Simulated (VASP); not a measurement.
Input of a VASP 6.6.1 run:

File INCAR:

```
  ALGO = Fast
  EDIFF = 1E-6
  ENCUT = 520
  GGA = CA
  ISIF = 2
  ISMEAR = 0
  LASPH = True
  LCHARG = False
  LREAL = False
  LWAVE = False
  NBANDS = 28
  NELM = 60
  PREC = Accurate
  SIGMA = 0.15
```

The input KPOINTS:

```
k-points
0
Gamma
  18 18 6
```

File POSCAR:

```
Pt
1.0
    2.7082945870      0.0000000000      0.0000000000
   -1.3541472935      2.3454519133      0.0000000000
    0.0000000000      0.0000000000      9.3530207388
Pt
4
Direct
    0.6736944550      0.3665891846      0.3750000000
    0.6736944550      0.3665891846      0.8750000000
    0.3263055450      0.6334108154      0.1250000000
    0.3263055450      0.6334108154      0.6250000000
```

Potentials or basis: VASP PAW LDA potentials, release 64 (Pt).

Launch:

```console
$ cat potpaw_LDA.64/Pt/POTCAR > POTCAR
$ mpirun -np 1 vasp_std > vasp.out
```

Problem. What does it give for the largest force?

Solution. 0.093 eV/Å.

Problem. Predict the pressure.

Solution. 1.1 GPa.

Forces in eV/Å, atoms in the order of the input:
```
Pt   0.058  0.073  0.000
Pt   0.058  0.073  0.000
Pt  -0.058 -0.073  0.000
Pt  -0.058 -0.073  0.000
```

Caveat: the cell differs from its parent crystal (atoms displaced along several vibrational modes).

Cost: the LDA single point behind this (4 atoms in its input) took 27 min on one MPI rank of AMD EPYC (Zen 3). The host was shared with other jobs, which can slow a run.
